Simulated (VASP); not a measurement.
# Nd4O (P1) in VASP: single point with PBE

Aim: the single point of Nd4O with PBE.

Program: VASP 6.6.1. These are calculated values, not measurements. Logs are shortened: lines on timing, memory, paths and dates and some standing lists are left out, and cuts for length are marked.

## (1) The cell of the first run

The typed cell holds 10 atoms: a = 5.445 Å, b = 5.443 Å, c = 10.885 Å, α = 90.01°, β = 90.02°, γ = 90.00°.

## (2) Single point, PBE

INCAR

```
SYSTEM = Nd4O
PREC = Accurate ; ENCUT = 600
EDIFF = 1E-6 ; ISMEAR = 0
SIGMA = 0.2 ; LREAL = .FALSE.
LASPH = .TRUE. ; NELM = 200
ALGO = Normal ; ISIF = 2
LWAVE = .FALSE. ; LCHARG = .FALSE.
GGA = PE ; NBANDS = 61
GGA_COMPAT = .FALSE. ; LMAXMIX = 6
```

KPOINTS

```
Automatic mesh
0
G
  4 4 2
  0 0 0
```

POSCAR

```
Nd4O
1.0
   -0.0008896006      5.4454972831      0.0001760897
   -0.0003700870      0.0001769918      5.4429164901
   10.8854400569     -0.0018990828     -0.0007365460
Nd O
8 2
Direct
    0.2425352561      0.2421023611      0.1212769216
    0.2420050764      0.2425063630      0.6210176921
    0.7575023329      0.2421880794      0.3787428539
    0.7579680624      0.2424443773      0.8789773148
    0.2419850653      0.7575648730      0.3789849992
    0.2424545604      0.7578285709      0.8787436681
    0.7580764460      0.7575288292      0.1209952929
    0.7575077688      0.7579069779      0.6212528788
   -0.0004305353     -0.0000366787      0.5000118418
    0.0003959670     -0.0000337530     -0.0000034632
```

Potentials or basis: VASP PAW PBE potentials, release 64 (Nd_3, O), 4f in core.

Started as:

```
$ cat potpaw_PBE.64/Nd_3/POTCAR potpaw_PBE.64/O/POTCAR > POTCAR
$ mpirun -np 1 vasp_std > vasp.out
```

OUTCAR:

```text
SYSTEM = Nd4O
   PREC = Accurate
   ENCUT = 600
   EDIFF = 1E-6
   ISMEAR = 0
   LREAL = .FALSE.
   LASPH = .TRUE.
   NELM = 200
   ISIF = 2
   GGA = PE

 ion  position               nearest neighbor table
   1  0.243  0.242  0.121-  10 2.28   4 3.73   6 3.73   7 3.73
   2  0.242  0.243  0.621-   9 2.28   5 3.73   3 3.73   8 3.73
   3  0.758  0.242  0.379-   9 2.28   2 3.73   5 3.73   8 3.73
   4  0.758  0.242  0.879-  10 2.28   7 3.73   1 3.73   6 3.73
   5  0.242  0.758  0.379-   9 2.28   2 3.73   3 3.73   8 3.73
   6  0.242  0.758  0.879-  10 2.28   1 3.73   7 3.73   4 3.73
   7  0.758  0.758  0.121-  10 2.28   4 3.73   6 3.73   1 3.73
   8  0.758  0.758  0.621-   9 2.28   3 3.73   2 3.73   5 3.73
   9  1.000  1.000  0.500-   8 2.28   3 2.28   2 2.28   5 2.28
  10  0.000  1.000  1.000-   6 2.28   1 2.28   4 2.28   7 2.28

  LATTYP: Found a triclinic cell.
 ALAT       =    10.8854402475
 B/A-ratio  =     0.5002551330
 C/A-ratio  =     0.5000180408
 COS(alpha) =     0.0000648657
 COS(beta)  =     0.0001356633
 COS(gamma) =     0.0003378274

  Lattice vectors:

 A1 = (  10.8854400569,  -0.0018990828,  -0.0007365460)
 A2 = (   0.0008896006,  -5.4454972831,  -0.0001760897)
 A3 = (   0.0003700870,  -0.0001769918,  -5.4429164901)

Analysis of symmetry for initial positions (statically):
=====================================================================
 Subroutine PRICEL returns:
 Original cell was already a primitive cell.

 Routine SETGRP: Setting up the symmetry group for a
 triclinic supercell.

 Subroutine GETGRP returns: Found  1 space group operations
 (whereof  1 operations were pure point group operations)
 out of a pool of  2 trial point group operations.

The static configuration has the point symmetry C_1 .

Analysis of symmetry for dynamics (positions and initial velocities):
=====================================================================
 Subroutine PRICEL returns:
 Original cell was already a primitive cell.

 Routine SETGRP: Setting up the symmetry group for a
 triclinic supercell.

 Subroutine GETGRP returns: Found  1 space group operations
 (whereof  1 operations were pure point group operations)
 out of a pool of  2 trial point group operations.

The dynamic configuration has the point symmetry C_1 .

 Subroutine INISYM returns: Found  1 space group operations
 (whereof  1 operations are pure point group operations),
 and found     1 'primitive' translations

----------------------------------------------------------------------------------------

                                     Primitive cell

  volume of cell :     322.6378

  direct lattice vectors                    reciprocal lattice vectors
    -0.000889601  5.445497283  0.000176090     0.000032037  0.183637963 -0.000005969
    -0.000370087  0.000176992  5.442916490     0.000012430 -0.000005939  0.183725032
    10.885440057 -0.001899083 -0.000736546     0.091865834  0.000015007  0.000006246

  length of vectors
     5.445497359  5.442916506 10.885440247     0.183637966  0.183725032  0.091865836

  position of ions in fractional coordinates (direct lattice)
     0.242535256  0.242102361  0.121276922
     0.242005076  0.242506363  0.621017692
     0.757502333  0.242188079  0.378742854
     0.757968062  0.242444377  0.878977315
     0.241985065  0.757564873  0.378984999
     0.242454560  0.757828571  0.878743668
     0.758076446  0.757528829  0.120995293
     0.757507769  0.757906978  0.621252879
     0.999569465  0.999963321  0.500011842
     0.000395967  0.999966247  0.999996537

  ion indices of the primitive-cell ions
   primitive index   ion index
                 1           1
                 2           2
                 3           3
                 4           4
                 5           5
                 6           6
                 7           7
                 8           8
                 9           9
                10          10

----------------------------------------------------------------------------------------

 KPOINTS: Automatic mesh

Automatic generation of k-mesh.
 Grid dimensions read from file:
 generate k-points for:    4    4    2

 Generating k-lattice:

  Cartesian coordinates                     Fractional coordinates (reciprocal lattice)
     0.000008009  0.045909491 -0.000001492     0.250000000  0.000000000  0.000000000
     0.000003108 -0.000001485  0.045931258     0.000000000  0.250000000  0.000000000
     0.045932917  0.000007504  0.000003123    -0.000000000  0.000000000  0.500000000

  Length of vectors
     0.045909492  0.045931258  0.045932918

  Shift w.r.t. Gamma in fractional coordinates (k-lattice)
     0.000000000  0.000000000  0.000000000

 Subroutine IBZKPT returns following result:
 ===========================================

 Found     20 irreducible k-points:

 Following reciprocal coordinates:
            Coordinates               Weight
  0.000000  0.000000  0.000000      1.000000
  0.250000  0.000000 -0.000000      2.000000
  0.500000  0.000000 -0.000000      1.000000
  0.000000  0.250000 -0.000000      2.000000
  0.250000  0.250000 -0.000000      2.000000
  0.500000  0.250000 -0.000000      2.000000
[... 12 lines left out ...]
  0.250000  0.500000  0.500000      2.000000
  0.500000  0.500000  0.500000      1.000000
   k-points           NKPTS =     20   k-points in BZ     NKDIM =     20   number of bands    NBANDS=     61
   number of dos      NEDOS =    301   number of ions     NIONS =     10
   total plane-waves  NPLWV = 207360
   dimension x,y,z NGX =    48 NGY =   48 NGZ =   90
   dimension x,y,z NGXF=    96 NGYF=   96 NGZF=  180
   ions per type =               8   2
   NGX,Y,Z   is equivalent  to a cutoff of  14.65, 14.66, 13.75 a.u.
   NGXF,Y,Z  is equivalent  to a cutoff of  29.31, 29.32, 27.49 a.u.
 SYSTEM =  Nd4O
   PREC   = accura    normal or accurate (medium, high low for compatibility)
   ISTART =      0    job   : 0-new  1-cont  2-samecut
   ICHARG =      2    charge: 1-file 2-atom 10-const
   ISPIN  =      1    spin polarized calculation?
   LNONCOLLINEAR =      F non collinear calculations
   LSORBIT =      F    spin-orbit coupling
   LASPH  =      T    aspherical Exc in radial PAW
   ENCUT  =  600.0 eV  44.10 Ry    6.64 a.u.  10.88 10.87 21.74*2*pi/ulx,y,z
   NELM   =    200;   NELMIN=  2; NELMDL= -5     # of ELM steps
   EDIFF  = 0.1E-05   stopping-criterion for ELM
   LREAL  =      F    real-space projection
   EDIFFG = 0.1E-04   stopping-criterion for IOM
   NSW    =      0    number of steps for IOM
   IBRION =     -1    ionic relax: 0-MD 1-quasi-New 2-CG
   NFREE  =      0    steps in history (QN), initial steepest desc. (CG)
   ISIF   =      2    stress and relaxation
   ISYM   =      2    0-nonsym 1-usesym 2-fastsym
   POTIM  = 0.5000    time-step for ionic-motion
   TEBEG  =    0.0;   TEEND  =   0.0 temperature during run
   PSTRESS=    0.0 pullay stress
   NELECT =     100.0000    total number of electrons
   NUPDOWN=      -1.0000    fix difference up-down
   EMIN   =  10.00;   EMAX   =-10.00  energy-range for DOS
   EFERMI =   0.00;   METHOD = LEGACY
   ISMEAR =     0;   SIGMA  =   0.20  broadening in eV -4-tet -1-fermi 0-gaus
   EFERMI_NEDOS =   21; number of points for ismear=-14 and -15
   IALGO  =     38    algorithm
   IMIX   =      4    mixing-type and parameters
     AMIX     =   0.40;   BMIX     =  1.00
     AMIX_MAG =   1.60;   BMIX_MAG =  1.00
  volume/ion in A,a.u.               =      32.26       217.73
  Fermi-wavevector in a.u.,A,eV,Ry     =   1.107906  2.093640 16.700563  1.227457
  Thomas-Fermi vector in A             =   2.244427
   LORBIT       =      0    0 simple, 1 ext, 2 COOP (PROOUT), +10 PAW based schemes
   GGA     = PE    functional components
   LHFCALC =     F    Hartree Fock is set to
   AEXX    =    0.0000 exact exchange contribution
   IVDW    =     0    specifies the selected vdW correction
   LEPSILON=     F    determine dielectric tensor
   LRPA    =     F    only Hartree local field effects (RPA)
 non-spin polarized calculation
 Gauss-broadening in eV      SIGMA  =   0.20
  energy-cutoff  :      600.00
  volume of cell :      322.64
 maximum number of plane-waves:     10872
 NGX is ok and might be reduce to    48
   NGX = 21   NGY = 21   NGZ = 43

 number of electron     100.0000000 magnetization

 number of electron      99.9999993 magnetization

 Free energy of the ion-electron system (eV)
  ---------------------------------------------------
  ext. energy  EPLUGINS =         0.00000000
  ---------------------------------------------------
  free energy    TOTEN  =       -57.87987664 eV

  energy without entropy =      -57.62140540  energy(sigma->0) =      -57.75064102

 E-fermi :   3.0448     XC(G=0):  -9.3363

 val. band max:        3.0336077702   @ k =   0.2500   0.2500   0.5000
 cond. band min:       3.0655420330   @ k =   0.0000   0.5000   0.5000
 fundamental gap:      0.0319342628
 Fermi energy:         3.0447764255

 k-point     1 :       0.0000    0.0000    0.0000
  band No.  band energies     occupation
      1     -35.0599      2.00000
      2     -35.0231      2.00000
      3     -34.9904      2.00000
      4     -34.9535      2.00000
      5     -34.9533      2.00000
      6     -34.9532      2.00000
[... 53 lines left out ...]
     60       5.4475      0.00000
     61       5.5366      0.00000

 k-point     2 :       0.2500    0.0000   -0.0000
  band No.  band energies     occupation
      1     -35.0462      2.00000
      2     -35.0145      2.00000
      3     -34.9851      2.00000
      4     -34.9673      2.00000
      5     -34.9617      2.00000
      6     -34.9583      2.00000
[... 1141 lines left out ...]
     60       4.5449      0.00000
     61       4.8592      0.00000

 k-point    20 :       0.5000    0.5000    0.5000
  band No.  band energies     occupation
      1     -34.9979      2.00000
      2     -34.9978      2.00000
      3     -34.9751      2.00000
      4     -34.9751      2.00000
      5     -34.9751      2.00000
      6     -34.9750      2.00000
[... 53 lines left out ...]
     60       4.2481      0.00000
     61       4.5297      0.00000

------------------------ aborting loop because EDIFF is reached ----------------------------------------

  FORCE on cell =-STRESS in cart. coord.  units (eV):
  Direction    XX          YY          ZZ          XY          YZ          ZX
  --------------------------------------------------------------------------------------
  -------------------------------------------------------------------------------------
  Total        0.4563383      0.4277919      0.4541871      0.0129874     -0.0020010      0.0056286
  in kB        2.2661171      2.1243592      2.2554341      0.0644936     -0.0099365      0.0279507
  external PRESSURE =       2.2153034 kB  Pullay stress =       0.0000000 kB

 VOLUME and BASIS-vectors are now :
 -----------------------------------------------------------------------------
  energy-cutoff  :      600.00
  volume of cell :      322.64
      direct lattice vectors                 reciprocal lattice vectors
    -0.000889601  5.445497283  0.000176090     0.000032037  0.183637963 -0.000005969
    -0.000370087  0.000176992  5.442916490     0.000012430 -0.000005939  0.183725032
    10.885440057 -0.001899083 -0.000736546     0.091865834  0.000015007  0.000006246

 POSITION                                       TOTAL-FORCE (eV/Angst)
 -----------------------------------------------------------------------------------
      1.31985      1.32054      1.31770         0.019299      0.020157      0.022161
      6.75975      1.31670      1.31953         0.022634      0.022076      0.018190
      4.12202      4.12430      1.31806        -0.019432     -0.020527      0.020380
      9.56729      4.12589      1.31909        -0.022222     -0.022079      0.018981
      4.12492      1.31714      4.12313        -0.021722      0.021843     -0.019251
      9.56502      1.31875      4.12419        -0.019524      0.020904     -0.021481
      1.31613      4.12801      4.12321         0.022503     -0.023273     -0.018961
      6.76166      4.12396      4.12490         0.019028     -0.019892     -0.021747
      5.44159      5.44238      5.44252        -0.000566      0.001950      0.001420
     10.88503      0.00043      5.44200         0.000002     -0.001157      0.000308
 -----------------------------------------------------------------------------------
    total drift:                                0.000030     -0.000007     -0.000013

  FREE ENERGIE OF THE ION-ELECTRON SYSTEM (eV)
  ---------------------------------------------------
  free  energy   TOTEN  =       -57.8798766351 eV

  energy  without entropy=      -57.6214053998  energy(sigma->0) =      -57.75064102
```

It took 15 min on 1 thread of AMD EPYC 7R43 (Zen 3), shared host; peak memory 0.64 GiB.

Results:

| Item | Value |
| --- | --- |
| Free energy | -57.8799 eV |
| Pressure | 0.2 GPa |
| Largest force | 0.038 eV/Å |
| Band gap on the k mesh | zero (bands 50 and 51 overlap by 1.24 eV) |

Forces on the atoms (eV/Å):
```
Nd   0.019  0.020  0.022
Nd   0.023  0.022  0.018
Nd  -0.019 -0.021  0.020
Nd  -0.022 -0.022  0.019
Nd  -0.022  0.022 -0.019
Nd  -0.020  0.021 -0.021
Nd   0.023 -0.023 -0.019
Nd   0.019 -0.020 -0.022
O   -0.001  0.002  0.001
O    0.000 -0.001  0.000
```

Caveat: spin-orbit coupling is left out, which moves the levels of the heavy elements; the 4f electrons are frozen in the core, so they carry no moment and show no levels; the run has no spin polarisation. With open d or f shells a metallic result of PBE can be an artefact of self-interaction; +U or a hybrid may open a gap.
